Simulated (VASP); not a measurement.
Set up this calculation in VASP 6.6.1, as the native input.

- Task: single point
- Functional: LDA
- Potentials or basis: VASP PAW LDA potentials, release 64 (Br)
- Cutoff: 500 eV
- k mesh: 14 × 14 × 14
- Occupations: fermi-dirac, width 0.1 eV
- Spin: no spin polarisation
- Dipole correction: no
- Further INCAR settings: ALGO = Normal; EDIFF = 1e-06; NBANDS = 10

The structure of Br lies in POSCAR:

```
Br
1.0
    0.0000000000      1.7024101122      1.7024101122
    1.7024101122      0.0000000000      1.7024101122
    1.7024101122      1.7024101122      0.0000000000
Br
1
Direct
    0.0000000000      0.0000000000      0.0000000000
```

These files were run (other wordings do the same):

INCAR

```
SYSTEM = Br
ALGO = Normal
EDIFF = 1E-6
ENCUT = 500
GGA = CA
GGA_COMPAT = .False.
ISIF = 2
ISMEAR = -1
LASPH = .True.
LCHARG = .False.
LREAL = .False.
LWAVE = .False.
NBANDS = 10
NELM = 120
PREC = Accurate
SIGMA = 0.1
```

KPOINTS

```
k-points
0
Gamma
  14 14 14
  0 0 0
```

Potentials or basis: VASP PAW LDA potentials, release 64 (Br).

Run with:

```bash
$ cat potpaw_LDA.64/Br/POTCAR > POTCAR
$ mpirun -np 1 vasp_std > vasp.out
```

It gave:

```yaml
Pressure: 289.5 GPa
Band_gap_on_the_k_mesh: zero (an odd number of electrons rules out a gap without spin polarisation)
```

Caveat: the cell stands under pressure; an odd number of electrons without spin polarisation forces a metal; a magnetic or distorted state may lie lower.

Run time: 9.1 s on 1 thread of Intel Xeon 8481C, on a shared host, peak memory 0.12 GiB.
